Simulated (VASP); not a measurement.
# Al3Cl in VASP: notebook

The runs below take Al3Cl through single point, with PBE.

Everything below comes from runs of VASP 6.6.1. Logs are shortened: lines on timing, memory, paths and dates and some standing lists are left out, and cuts for length are marked.

## 1. The cell of the first run

It takes space group Pm-3m (No. 221, cubic). Conventional cell: a = 4.362 Å, b = 4.362 Å, c = 4.362 Å, α = 90.00°, β = 90.00°, γ = 90.00°. Within 4.1 Å of Al (site symmetry 4/mmm) lie 8 Al at 3.08 Å and 4 Cl at 3.08 Å. Cl (site symmetry m-3m) has 12 Al at 3.08 Å within 4.1 Å.

## 2. Single point, PBE

File INCAR:

```
PREC = Accurate
ENCUT = 500
EDIFF = 1E-6
ISMEAR = 0
SIGMA = 0.2
LREAL = F
LASPH = T
NELM = 120
ALGO = Normal
ISIF = 2
LWAVE = F
LCHARG = F
GGA = PE
NBANDS = 16
GGA_COMPAT = F
```

File KPOINTS:

```
Automatic mesh
0
Gamma
  5 5 5
```

File POSCAR:

```
Al3Cl
1.0
    4.3618166783      0.0000000000      0.0000000000
    0.0000000000      4.3618166783      0.0000000000
    0.0000000000      0.0000000000      4.3618166783
Al Cl
3 1
Direct
    0.0000000000      0.5000000000      0.5000000000
    0.5000000000      0.0000000000      0.5000000000
    0.5000000000      0.5000000000      0.0000000000
    0.0000000000      0.0000000000      0.0000000000
```

Potentials or basis: VASP PAW PBE potentials, release 64 (Al, Cl).

On the command line:

```sh
$ cat potpaw_PBE.64/Al/POTCAR potpaw_PBE.64/Cl/POTCAR > POTCAR
$ mpirun -np 1 vasp_std > vasp.out
```

OUTCAR:

```text
PREC = Accurate
   ENCUT = 500
   EDIFF = 1E-6
   ISMEAR = 0
   LREAL = F
   LASPH = T
   NELM = 120
   ISIF = 2
   GGA = PE

 ion  position               nearest neighbor table
   1  0.000  0.500  0.500-   2 3.08   3 3.08   3 3.08   2 3.08   2 3.08   3 3.08   3 3.08   2 3.08

   2  0.500  0.000  0.500-   1 3.08   3 3.08   3 3.08   1 3.08   3 3.08   3 3.08   1 3.08   1 3.08

   3  0.500  0.500  0.000-   1 3.08   2 3.08   1 3.08   2 3.08   2 3.08   2 3.08   1 3.08   1 3.08

   4  0.000  0.000  0.000-

  LATTYP: Found a simple cubic cell.
 ALAT       =     4.3618166783

  Lattice vectors:

 A1 = (   4.3618166783,   0.0000000000,   0.0000000000)
 A2 = (   0.0000000000,   4.3618166783,   0.0000000000)
 A3 = (   0.0000000000,   0.0000000000,   4.3618166783)

Analysis of symmetry for initial positions (statically):
=====================================================================
 Subroutine PRICEL returns:
 Original cell was already a primitive cell.

 Routine SETGRP: Setting up the symmetry group for a
 simple cubic supercell.

 Subroutine GETGRP returns: Found 48 space group operations
 (whereof 48 operations were pure point group operations)
 out of a pool of 48 trial point group operations.

The static configuration has the point symmetry O_h .

Analysis of symmetry for dynamics (positions and initial velocities):
=====================================================================
 Subroutine PRICEL returns:
 Original cell was already a primitive cell.

 Routine SETGRP: Setting up the symmetry group for a
 simple cubic supercell.

 Subroutine GETGRP returns: Found 48 space group operations
 (whereof 48 operations were pure point group operations)
 out of a pool of 48 trial point group operations.

The dynamic configuration has the point symmetry O_h .

 Subroutine INISYM returns: Found 48 space group operations
 (whereof 48 operations are pure point group operations),
 and found     1 'primitive' translations

----------------------------------------------------------------------------------------

                                     Primitive cell

  volume of cell :      82.9855

  direct lattice vectors                    reciprocal lattice vectors
     4.361816678  0.000000000  0.000000000     0.229262272  0.000000000  0.000000000
     0.000000000  4.361816678  0.000000000     0.000000000  0.229262272  0.000000000
     0.000000000  0.000000000  4.361816678     0.000000000  0.000000000  0.229262272

  length of vectors
     4.361816678  4.361816678  4.361816678     0.229262272  0.229262272  0.229262272

  position of ions in fractional coordinates (direct lattice)
     0.000000000  0.500000000  0.500000000
     0.500000000  0.000000000  0.500000000
     0.500000000  0.500000000  0.000000000
     0.000000000  0.000000000  0.000000000

  ion indices of the primitive-cell ions
   primitive index   ion index
                 1           1
                 2           2
                 3           3
                 4           4

----------------------------------------------------------------------------------------

 KPOINTS: Automatic mesh

Automatic generation of k-mesh.
 Grid dimensions read from file:
 generate k-points for:    5    5    5

 Generating k-lattice:

  Cartesian coordinates                     Fractional coordinates (reciprocal lattice)
     0.045852454  0.000000000  0.000000000     0.200000000  0.000000000  0.000000000
     0.000000000  0.045852454  0.000000000     0.000000000  0.200000000  0.000000000
     0.000000000  0.000000000  0.045852454     0.000000000  0.000000000  0.200000000

  Length of vectors
     0.045852454  0.045852454  0.045852454

  Shift w.r.t. Gamma in fractional coordinates (k-lattice)
     0.000000000  0.000000000  0.000000000

 Subroutine IBZKPT returns following result:
 ===========================================

 Found     10 irreducible k-points:

 Following reciprocal coordinates:
            Coordinates               Weight
  0.000000  0.000000  0.000000      1.000000
  0.200000  0.000000  0.000000      6.000000
  0.400000  0.000000  0.000000      6.000000
  0.200000  0.200000  0.000000     12.000000
  0.400000  0.200000  0.000000     24.000000
  0.400000  0.400000  0.000000     12.000000
  0.200000  0.200000  0.200000      8.000000
  0.400000  0.200000  0.200000     24.000000
  0.400000  0.400000  0.200000     24.000000
  0.400000  0.400000  0.400000      8.000000
   k-points           NKPTS =     10   k-points in BZ     NKDIM =     10   number of bands    NBANDS=     16
   number of dos      NEDOS =    301   number of ions     NIONS =      4
   total plane-waves  NPLWV =  32768
   dimension x,y,z NGX =    32 NGY =   32 NGZ =   32
   dimension x,y,z NGXF=    64 NGYF=   64 NGZF=   64
   ions per type =               3   1
   NGX,Y,Z   is equivalent  to a cutoff of  12.20, 12.20, 12.20 a.u.
   NGXF,Y,Z  is equivalent  to a cutoff of  24.39, 24.39, 24.39 a.u.
 SYSTEM =  unknown system
   PREC   = accura    normal or accurate (medium, high low for compatibility)
   ISTART =      0    job   : 0-new  1-cont  2-samecut
   ICHARG =      2    charge: 1-file 2-atom 10-const
   ISPIN  =      1    spin polarized calculation?
   LNONCOLLINEAR =      F non collinear calculations
   LSORBIT =      F    spin-orbit coupling
   LASPH  =      T    aspherical Exc in radial PAW
   ENCUT  =  500.0 eV  36.75 Ry    6.06 a.u.   7.95  7.95  7.95*2*pi/ulx,y,z
   NELM   =    120;   NELMIN=  2; NELMDL= -5     # of ELM steps
   EDIFF  = 0.1E-05   stopping-criterion for ELM
   LREAL  =      F    real-space projection
   EDIFFG = 0.1E-04   stopping-criterion for IOM
   NSW    =      0    number of steps for IOM
   IBRION =     -1    ionic relax: 0-MD 1-quasi-New 2-CG
   NFREE  =      0    steps in history (QN), initial steepest desc. (CG)
   ISIF   =      2    stress and relaxation
   ISYM   =      2    0-nonsym 1-usesym 2-fastsym
   POTIM  = 0.5000    time-step for ionic-motion
   TEBEG  =    0.0;   TEEND  =   0.0 temperature during run
   PSTRESS=    0.0 pullay stress
   NELECT =      16.0000    total number of electrons
   NUPDOWN=      -1.0000    fix difference up-down
   EMIN   =  10.00;   EMAX   =-10.00  energy-range for DOS
   EFERMI =   0.00;   METHOD = LEGACY
   ISMEAR =     0;   SIGMA  =   0.20  broadening in eV -4-tet -1-fermi 0-gaus
   EFERMI_NEDOS =   21; number of points for ismear=-14 and -15
   IALGO  =     38    algorithm
   IMIX   =      4    mixing-type and parameters
     AMIX     =   0.40;   BMIX     =  1.00
     AMIX_MAG =   1.60;   BMIX_MAG =  1.00
  volume/ion in A,a.u.               =      20.75       140.00
  Fermi-wavevector in a.u.,A,eV,Ry     =   0.945760  1.787226 12.169883  0.894461
  Thomas-Fermi vector in A             =   2.073692
   LORBIT       =      0    0 simple, 1 ext, 2 COOP (PROOUT), +10 PAW based schemes
   GGA     = PE    functional components
   LHFCALC =     F    Hartree Fock is set to
   AEXX    =    0.0000 exact exchange contribution
   IVDW    =     0    specifies the selected vdW correction
   LEPSILON=     F    determine dielectric tensor
   LRPA    =     F    only Hartree local field effects (RPA)
 non-spin polarized calculation
 Gauss-broadening in eV      SIGMA  =   0.20
  energy-cutoff  :      500.00
  volume of cell :       82.99
 maximum number of plane-waves:      2121
 NGX is ok and might be reduce to    32
   NGX = 15   NGY = 15   NGZ = 15

 number of electron      16.0000005 magnetization

 Free energy of the ion-electron system (eV)
  ---------------------------------------------------
  ext. energy  EPLUGINS =         0.00000000
  ---------------------------------------------------
  free energy    TOTEN  =       -12.01979647 eV

  energy without entropy =      -11.96043070  energy(sigma->0) =      -11.99011358

 E-fermi :   5.7746     XC(G=0):  -9.4427

 val. band max:        5.7667759974   @ k =   0.4000   0.4000   0.2000
 cond. band min:       5.8827291875   @ k =   0.2000   0.2000   0.0000
 fundamental gap:      0.1159531901
 Fermi energy:         5.7746402077

 k-point     1 :       0.0000    0.0000    0.0000
  band No.  band energies     occupation
      1     -10.8777      2.00000
      2      -1.8716      2.00000
      3       0.4625      2.00000
      4       0.4625      2.00000
      5       0.4625      2.00000
      6       4.2341      2.00000
[... 8 lines left out ...]
     15      11.0964      0.00000
     16      11.0964      0.00000

 k-point     2 :       0.2000    0.0000    0.0000
  band No.  band energies     occupation
      1     -10.8402      2.00000
      2      -2.0698      2.00000
      3       0.4200      2.00000
      4       0.5676      2.00000
      5       0.5676      2.00000
      6       3.8885      2.00000
[... 8 lines left out ...]
     15      11.3970      0.00000
     16      12.8465      0.00000

 k-point     3 :       0.4000    0.0000    0.0000
  band No.  band energies     occupation
      1     -10.7775      2.00000
      2      -2.4284      2.00000
      3       0.6942      2.00000
      4       0.7596      2.00000
      5       0.7596      2.00000
      6       2.8273      2.00000
[... 8 lines left out ...]
     15      12.2922      0.00000
     16      12.2927      0.00000

 k-point     4 :       0.2000    0.2000    0.0000
  band No.  band energies     occupation
      1     -10.8052      2.00000
      2      -2.0537      2.00000
      3      -0.3031      2.00000
      4       0.6642      2.00000
      5       1.2730      2.00000
      6       3.4687      2.00000
[... 8 lines left out ...]
     15      11.2137      0.00000
     16      11.7658      0.00000

 k-point     5 :       0.4000    0.2000    0.0000
  band No.  band energies     occupation
      1     -10.7470      2.00000
      2      -2.1794      2.00000
      3      -0.4559      2.00000
      4       0.8382      2.00000
      5       1.8140      2.00000
      6       2.3009      2.00000
[... 8 lines left out ...]
     15      10.8935      0.00000
     16      12.7061      0.00000

 k-point     6 :       0.4000    0.4000    0.0000
  band No.  band energies     occupation
      1     -10.6964      2.00000
      2      -1.6017      2.00000
      3      -1.1393      2.00000
      4       0.6921      2.00000
      5       0.9763      2.00000
      6       3.1597      2.00000
[... 8 lines left out ...]
     15      12.0260      0.00000
     16      13.8613      0.00000

 k-point     7 :       0.2000    0.2000    0.2000
  band No.  band energies     occupation
      1     -10.7726      2.00000
      2      -1.9660      2.00000
      3      -0.1255      2.00000
      4      -0.1255      2.00000
      5       1.8351      2.00000
      6       3.9461      2.00000
[... 8 lines left out ...]
     15      11.3633      0.00000
     16      12.9253      0.00000

 k-point     8 :       0.4000    0.2000    0.2000
  band No.  band energies     occupation
      1     -10.7184      2.00000
      2      -1.9353      2.00000
      3      -0.5003      2.00000
      4       0.2438      2.00000
      5       1.8758      2.00000
      6       2.9248      2.00000
[... 8 lines left out ...]
     15      12.6526      0.00000
     16      12.8193      0.00000

 k-point     9 :       0.4000    0.4000    0.2000
  band No.  band energies     occupation
      1     -10.6711      2.00000
      2      -1.3682      2.00000
      3      -0.9172      2.00000
      4       0.3011      2.00000
      5       0.9384      2.00000
      6       3.0200      2.00000
[... 8 lines left out ...]
     15      12.2920      0.00000
     16      13.7614      0.00000

 k-point    10 :       0.4000    0.4000    0.4000
  band No.  band energies     occupation
      1     -10.6293      2.00000
      2      -0.8163      2.00000
      3      -0.4042      2.00000
      4      -0.4042      2.00000
      5       1.3462      2.00000
      6       2.1245      2.00000
[... 8 lines left out ...]
     15      13.7592      0.00000
     16      14.3422      0.00000

------------------------ aborting loop because EDIFF is reached ----------------------------------------

  FORCE on cell =-STRESS in cart. coord.  units (eV):
  Direction    XX          YY          ZZ          XY          YZ          ZX
  --------------------------------------------------------------------------------------
  -------------------------------------------------------------------------------------
  Total       -0.2428643     -0.2428643     -0.2428643      0.0000000      0.0000000      0.0000000
  in kB       -4.6889120     -4.6889120     -4.6889120      0.0000000      0.0000000      0.0000000
  external PRESSURE =      -4.6889120 kB  Pullay stress =       0.0000000 kB

 VOLUME and BASIS-vectors are now :
 -----------------------------------------------------------------------------
  energy-cutoff  :      500.00
  volume of cell :       82.99
      direct lattice vectors                 reciprocal lattice vectors
     4.361816678  0.000000000  0.000000000     0.229262272  0.000000000  0.000000000
     0.000000000  4.361816678  0.000000000     0.000000000  0.229262272  0.000000000
     0.000000000  0.000000000  4.361816678     0.000000000  0.000000000  0.229262272

 POSITION                                       TOTAL-FORCE (eV/Angst)
 -----------------------------------------------------------------------------------
      0.00000      2.18091      2.18091         0.000000      0.000000      0.000000
      2.18091      0.00000      2.18091         0.000000      0.000000      0.000000
      2.18091      2.18091      0.00000         0.000000      0.000000      0.000000
      0.00000      0.00000      0.00000         0.000000      0.000000      0.000000
 -----------------------------------------------------------------------------------
    total drift:                               -0.000000      0.000000     -0.000000

  FREE ENERGIE OF THE ION-ELECTRON SYSTEM (eV)
  ---------------------------------------------------
  free  energy   TOTEN  =       -12.0197964660 eV

  energy  without entropy=      -11.9604306993  energy(sigma->0) =      -11.99011358
```

Run time: 9.4 s. Hardware: 1 thread of Intel Xeon 6975P-C, shared host; peak memory 0.17 GiB.

What came out:

```
Free energy            : -12.0198 eV
Pressure               : -0.5 GPa
Band gap on the k mesh : zero (band 8 reaches 6.15 eV, above the bottom of band 9 at 5.42 eV)
```

(Part 1 of 2 ends here.)
